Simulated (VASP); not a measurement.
# Ta4H3 (Pm-3m) in VASP: relaxation of cell and atoms with PBE

Aim: the relaxation of cell and atoms of Ta4H3 with PBE.

Everything below comes from runs of VASP 6.6.1. Logs are shortened: lines on timing, memory, paths and dates and some standing lists are left out, and cuts for length are marked.

## (1) The cell of the first run

Symmetry: Pm-3m, No. 221, cubic system. Conventional cell: a = 4.446 Å, b = 4.446 Å, c = 4.446 Å, α = 90.00°, β = 90.00°, γ = 90.00°. Within 2.9 Å of Ta (site symmetry m-3m) lie 6 H at 2.22 Å. Ta (site symmetry 4/mmm) has 4 H at 2.22 Å within 2.9 Å. H (site symmetry 4/mmm) has 6 Ta at 2.22 Å within 2.9 Å.

The cell was generated, and may not be a known phase.

## (2) Relaxation of cell and atoms, PBE

Input file INCAR:

```
SYSTEM = Ta4H3
PREC = Accurate
ENCUT = 500
EDIFF = 1E-7
ISMEAR = 0
SIGMA = 0.2
LREAL = .FALSE.
LASPH = .TRUE.
NELM = 120
ALGO = Normal
ISIF = 3
LWAVE = .FALSE.
LCHARG = .FALSE.
GGA = PE
IBRION = 2
NSW = 36
EDIFFG = -0.08
GGA_COMPAT = .FALSE.
NELMIN = 4
```

Input file KPOINTS:

```
regular mesh
0
G
  4 4 4
  0 0 0
```

Input file POSCAR:

```
Ta4H3
1.0
    4.4455503400      0.0000000000      0.0000000000
    0.0000000000      4.4455503400      0.0000000000
    0.0000000000      0.0000000000      4.4455503400
Ta H
4 3
Direct
    0.0000000000      0.0000000000      0.0000000000
    0.0000000000      0.5000000000      0.5000000000
    0.5000000000      0.0000000000      0.5000000000
    0.5000000000      0.5000000000      0.0000000000
    0.5000000000      0.0000000000      0.0000000000
    0.0000000000      0.5000000000      0.0000000000
    0.0000000000      0.0000000000      0.5000000000
```

Potentials or basis: VASP PAW PBE potentials, release 64 (Ta_pv, H).

Started as:

```sh
cat potpaw_PBE.64/Ta_pv/POTCAR potpaw_PBE.64/H/POTCAR > POTCAR
mpirun -np 1 vasp_std > vasp.out
```

OUTCAR:

```text
SYSTEM = Ta4H3
   PREC = Accurate
   ENCUT = 500
   EDIFF = 1E-7
   ISMEAR = 0
   LREAL = .FALSE.
   LASPH = .TRUE.
   NELM = 120
   ISIF = 3
   GGA = PE
   IBRION = 2
   NSW = 36
   EDIFFG = -0.08
   NELMIN = 4

 ion  position               nearest neighbor table
   1  0.000  0.000  0.000-   5 2.22   6 2.22   7 2.22   7 2.22   6 2.22   5 2.22   2 3.14   3 3.14
                             2 3.14   2 3.14   4 3.14   3 3.14   2 3.14   3 3.14   4 3.14   4 3.14
   2  0.000  0.500  0.500-   6 2.22   7 2.22   6 2.22   7 2.22   3 3.14   1 3.14   4 3.14   4 3.14
                             1 3.14   3 3.14   1 3.14   1 3.14   3 3.14   4 3.14   4 3.14   3 3.14
   3  0.500  0.000  0.500-   5 2.22   7 2.22   5 2.22   7 2.22   2 3.14   1 3.14   4 3.14   4 3.14
                             2 3.14   4 3.14   4 3.14   1 3.14   2 3.14   1 3.14   1 3.14   2 3.14
   4  0.500  0.500  0.000-   5 2.22   6 2.22   5 2.22   6 2.22   2 3.14   2 3.14   3 3.14   1 3.14
                             3 3.14   3 3.14   3 3.14   1 3.14   2 3.14   1 3.14   2 3.14   1 3.14
   5  0.500  0.000  0.000-   1 2.22   3 2.22   4 2.22   3 2.22   4 2.22   1 2.22
   6  0.000  0.500  0.000-   1 2.22   2 2.22   4 2.22   2 2.22   1 2.22   4 2.22
   7  0.000  0.000  0.500-   1 2.22   2 2.22   3 2.22   1 2.22   2 2.22   3 2.22

  LATTYP: Found a simple cubic cell.
 ALAT       =     4.4455503400

  Lattice vectors:

 A1 = (   4.4455503400,   0.0000000000,   0.0000000000)
 A2 = (   0.0000000000,   4.4455503400,   0.0000000000)
 A3 = (   0.0000000000,   0.0000000000,   4.4455503400)

Analysis of symmetry for initial positions (statically):
=====================================================================
 Subroutine PRICEL returns:
 Original cell was already a primitive cell.

 Routine SETGRP: Setting up the symmetry group for a
 simple cubic supercell.

 Subroutine GETGRP returns: Found 48 space group operations
 (whereof 48 operations were pure point group operations)
 out of a pool of 48 trial point group operations.

The static configuration has the point symmetry O_h .

Analysis of symmetry for dynamics (positions and initial velocities):
=====================================================================
 Subroutine PRICEL returns:
 Original cell was already a primitive cell.

 Routine SETGRP: Setting up the symmetry group for a
 simple cubic supercell.

 Subroutine GETGRP returns: Found 48 space group operations
 (whereof 48 operations were pure point group operations)
 out of a pool of 48 trial point group operations.

The dynamic configuration has the point symmetry O_h .

 Subroutine INISYM returns: Found 48 space group operations
 (whereof 48 operations are pure point group operations),
 and found     1 'primitive' translations

----------------------------------------------------------------------------------------

                                     Primitive cell

  volume of cell :      87.8570

  direct lattice vectors                    reciprocal lattice vectors
     4.445550340  0.000000000  0.000000000     0.224944028  0.000000000  0.000000000
     0.000000000  4.445550340  0.000000000     0.000000000  0.224944028  0.000000000
     0.000000000  0.000000000  4.445550340     0.000000000  0.000000000  0.224944028

  length of vectors
     4.445550340  4.445550340  4.445550340     0.224944028  0.224944028  0.224944028

  position of ions in fractional coordinates (direct lattice)
     0.000000000  0.000000000  0.000000000
     0.000000000  0.500000000  0.500000000
     0.500000000  0.000000000  0.500000000
     0.500000000  0.500000000  0.000000000
     0.500000000  0.000000000  0.000000000
     0.000000000  0.500000000  0.000000000
     0.000000000  0.000000000  0.500000000

  ion indices of the primitive-cell ions
   primitive index   ion index
                 1           1
                 2           2
                 3           3
                 4           4
                 5           5
                 6           6
                 7           7

----------------------------------------------------------------------------------------

 KPOINTS: regular mesh

Automatic generation of k-mesh.
 Grid dimensions read from file:
 generate k-points for:    4    4    4

 Generating k-lattice:

  Cartesian coordinates                     Fractional coordinates (reciprocal lattice)
     0.056236007  0.000000000  0.000000000     0.250000000  0.000000000  0.000000000
     0.000000000  0.056236007  0.000000000     0.000000000  0.250000000  0.000000000
     0.000000000  0.000000000  0.056236007     0.000000000  0.000000000  0.250000000

  Length of vectors
     0.056236007  0.056236007  0.056236007

  Shift w.r.t. Gamma in fractional coordinates (k-lattice)
     0.000000000  0.000000000  0.000000000

 Subroutine IBZKPT returns following result:
 ===========================================

 Found     10 irreducible k-points:

 Following reciprocal coordinates:
            Coordinates               Weight
  0.000000  0.000000  0.000000      1.000000
  0.250000  0.000000  0.000000      6.000000
  0.500000  0.000000  0.000000      3.000000
  0.250000  0.250000  0.000000     12.000000
  0.500000  0.250000  0.000000     12.000000
  0.500000  0.500000  0.000000      3.000000
  0.250000  0.250000  0.250000      8.000000
  0.500000  0.250000  0.250000     12.000000
  0.500000  0.500000  0.250000      6.000000
  0.500000  0.500000  0.500000      1.000000
   k-points           NKPTS =     10   k-points in BZ     NKDIM =     10   number of bands    NBANDS=     28
   number of dos      NEDOS =    301   number of ions     NIONS =      7
   total plane-waves  NPLWV =  32768
   dimension x,y,z NGX =    32 NGY =   32 NGZ =   32
   dimension x,y,z NGXF=    64 NGYF=   64 NGZF=   64
   ions per type =               4   3
   NGX,Y,Z   is equivalent  to a cutoff of  11.97, 11.97, 11.97 a.u.
   NGXF,Y,Z  is equivalent  to a cutoff of  23.93, 23.93, 23.93 a.u.
 SYSTEM =  Ta4H3
   PREC   = accura    normal or accurate (medium, high low for compatibility)
   ISTART =      0    job   : 0-new  1-cont  2-samecut
   ICHARG =      2    charge: 1-file 2-atom 10-const
   ISPIN  =      1    spin polarized calculation?
   LNONCOLLINEAR =      F non collinear calculations
   LSORBIT =      F    spin-orbit coupling
   LASPH  =      T    aspherical Exc in radial PAW
   ENCUT  =  500.0 eV  36.75 Ry    6.06 a.u.   8.11  8.11  8.11*2*pi/ulx,y,z
   NELM   =    120;   NELMIN=  4; NELMDL= -5     # of ELM steps
   EDIFF  = 0.1E-06   stopping-criterion for ELM
   LREAL  =      F    real-space projection
   EDIFFG = -.8E-01   stopping-criterion for IOM
   NSW    =     36    number of steps for IOM
   IBRION =      2    ionic relax: 0-MD 1-quasi-New 2-CG
   NFREE  =      1    steps in history (QN), initial steepest desc. (CG)
   ISIF   =      3    stress and relaxation
   ISYM   =      2    0-nonsym 1-usesym 2-fastsym
   POTIM  = 0.5000    time-step for ionic-motion
   TEBEG  =    0.0;   TEEND  =   0.0 temperature during run
   PSTRESS=    0.0 pullay stress
   NELECT =      47.0000    total number of electrons
   NUPDOWN=      -1.0000    fix difference up-down
   EMIN   =  10.00;   EMAX   =-10.00  energy-range for DOS
   EFERMI =   0.00;   METHOD = LEGACY
   ISMEAR =     0;   SIGMA  =   0.20  broadening in eV -4-tet -1-fermi 0-gaus
   EFERMI_NEDOS =   21; number of points for ismear=-14 and -15
   IALGO  =     38    algorithm
   IMIX   =      4    mixing-type and parameters
     AMIX     =   0.40;   BMIX     =  1.00
     AMIX_MAG =   1.60;   BMIX_MAG =  1.00
  volume/ion in A,a.u.               =      12.55        84.70
  Fermi-wavevector in a.u.,A,eV,Ry     =   1.328970  2.511390 24.030091  1.766162
  Thomas-Fermi vector in A             =   2.458168
   LORBIT       =      0    0 simple, 1 ext, 2 COOP (PROOUT), +10 PAW based schemes
   GGA     = PE    functional components
   LHFCALC =     F    Hartree Fock is set to
   AEXX    =    0.0000 exact exchange contribution
   IVDW    =     0    specifies the selected vdW correction
   LEPSILON=     F    determine dielectric tensor
   LRPA    =     F    only Hartree local field effects (RPA)
 conjugate gradient relaxation of ions
 non-spin polarized calculation
 Gauss-broadening in eV      SIGMA  =   0.20
  energy-cutoff  :      500.00
  volume of cell :       87.86
 maximum number of plane-waves:      2272
   NGX = 17   NGY = 17   NGZ = 17

--------------------------------------- Ionic step        1  -------------------------------------------

 number of electron      46.9999988 magnetization

 Free energy of the ion-electron system (eV)
  ---------------------------------------------------
  ext. energy  EPLUGINS =         0.00000000
  ---------------------------------------------------
  free energy    TOTEN  =       -57.04016535 eV

  energy without entropy =      -56.97180899  energy(sigma->0) =      -57.00598717

------------------------ aborting loop because EDIFF is reached ----------------------------------------

  FORCE on cell =-STRESS in cart. coord.  units (eV):
  Direction    XX          YY          ZZ          XY          YZ          ZX
  --------------------------------------------------------------------------------------
  -------------------------------------------------------------------------------------
  Total       -9.6170452     -9.6170452     -9.6170452      0.0000000      0.0000000      0.0000000
  in kB     -175.3782138   -175.3782138   -175.3782138      0.0000000      0.0000000      0.0000000
  external PRESSURE =    -175.3782138 kB  Pullay stress =       0.0000000 kB

 VOLUME and BASIS-vectors are now :
 -----------------------------------------------------------------------------
  energy-cutoff  :      500.00
  volume of cell :       87.86
      direct lattice vectors                 reciprocal lattice vectors
     4.445550340  0.000000000  0.000000000     0.224944028  0.000000000  0.000000000
     0.000000000  4.445550340  0.000000000     0.000000000  0.224944028  0.000000000
     0.000000000  0.000000000  4.445550340     0.000000000  0.000000000  0.224944028
[... 42 lines left out ...]
 POSITION                                       TOTAL-FORCE (eV/Angst)
 -----------------------------------------------------------------------------------
      0.00000      0.00000      0.00000         0.000000      0.000000      0.000000
     -0.00000      2.07545      2.07545        -0.000000      0.000000      0.000000
      2.07545      0.00000      2.07545         0.000000      0.000000      0.000000
      2.07545      2.07545      0.00000         0.000000      0.000000      0.000000
      2.07545      0.00000      0.00000         0.000000      0.000000      0.000000
      0.00000      2.07545      0.00000         0.000000      0.000000      0.000000
     -0.00000      0.00000      2.07545         0.000000      0.000000      0.000000
 -----------------------------------------------------------------------------------
    total drift:                                0.000000     -0.000000     -0.000000

  FREE ENERGIE OF THE ION-ELECTRON SYSTEM (eV)
  ---------------------------------------------------
  free  energy   TOTEN  =       -56.9266425285 eV

  energy  without entropy=      -56.8647336274  energy(sigma->0) =      -56.89568808

--------------------------------------- Ionic step        3  -------------------------------------------

 number of electron      46.9999992 magnetization

 Free energy of the ion-electron system (eV)
  ---------------------------------------------------
  ext. energy  EPLUGINS =         0.00000000
  ---------------------------------------------------
  free energy    TOTEN  =       -57.54527648 eV

  energy without entropy =      -57.48913956  energy(sigma->0) =      -57.51720802

 E-fermi :   5.9776     XC(G=0): -12.5251

 val. band max:        5.8658038106   @ k =   0.5000   0.5000   0.2500
 cond. band min:       6.0684639448   @ k =   0.0000   0.0000   0.0000
 fundamental gap:      0.2026601342
 Fermi energy:         5.9776159696

 k-point     1 :       0.0000    0.0000    0.0000
  band No.  band energies     occupation
      1     -28.8127      2.00000
      2     -28.8127      2.00000
      3     -28.8127      2.00000
      4     -28.3445      2.00000
      5     -28.3445      2.00000
      6     -28.3445      2.00000
[... 20 lines left out ...]
     27       8.7453      0.00000
[... 300 lines left out ...]
 POSITION                                       TOTAL-FORCE (eV/Angst)
 -----------------------------------------------------------------------------------
      0.00000      0.00000      0.00000         0.000000      0.000000      0.000000
     -0.00000      2.15042      2.15042        -0.000000      0.000000      0.000000
      2.15042      0.00000      2.15042         0.000000      0.000000      0.000000
      2.15042      2.15042      0.00000         0.000000      0.000000      0.000000
      2.15042      0.00000      0.00000         0.000000      0.000000      0.000000
      0.00000      2.15042      0.00000         0.000000      0.000000      0.000000
     -0.00000      0.00000      2.15042         0.000000      0.000000      0.000000
 -----------------------------------------------------------------------------------
    total drift:                                0.000000     -0.000000     -0.000000

  FREE ENERGIE OF THE ION-ELECTRON SYSTEM (eV)
  ---------------------------------------------------
  free  energy   TOTEN  =       -57.5452764786 eV

  energy  without entropy=      -57.4891395638  energy(sigma->0) =      -57.51720802

 reached required accuracy - stopping structural energy minimisation
```

Run time: 76 s. Hardware: 1 thread of Intel Xeon 8481C, shared host; peak memory 0.19 GiB.

Results:

| Item | Value |
| --- | --- |
| Free energy | -57.5453 eV |
| Relaxed volume | 11.36 Å³/atom |
| Relaxed cell | a = 4.301 Å, b = 4.301 Å, c = 4.301 Å, α = 90.00°, β = 90.00°, γ = 90.00° |
| Space group after relaxing (to 0.1 Å) | Pm-3m (No. 221) |
| Energy gained by relaxing | 72.2 meV/atom |
| Ionic steps | 3 |
| Pressure after relaxing | -0.4 GPa |
| Band gap on the k mesh | zero (an odd number of electrons rules out a gap without spin polarisation) |

The path:
| step | energy change (eV) | largest force (eV/Å) | pressure (GPa) | volume (Å³) |
| --- | --- | --- | --- | --- |
| 1 | 0.0000 | 0.0000 | -17.54 | 87.86 |
| 2 | 0.1135 | 0.0000 | 27.49 | 71.52 |
| 3 | -0.5051 | 0.0000 | -0.44 | 79.55 |

Final structure:
```
Ta H
1.0
     4.30083    0.00000    0.00000
     0.00000    4.30083    0.00000
     0.00000    0.00000    4.30083
Ta H
4 3
Direct
  0.00000 0.00000 0.00000
  0.00000 0.50000 0.50000
  0.50000 0.00000 0.50000
  0.50000 0.50000 0.00000
  0.50000 0.00000 0.00000
  0.00000 0.50000 0.00000
  0.00000 0.00000 0.50000
```

Caveat: the highest band is partly filled, so the run has too few bands; spin-orbit coupling is left out, which moves the levels of the heavy elements; an odd number of electrons without spin polarisation forces a metal; a magnetic or distorted state may lie lower.

The gap in the log of VASP goes by the Fermi energy; the results here count the filled bands.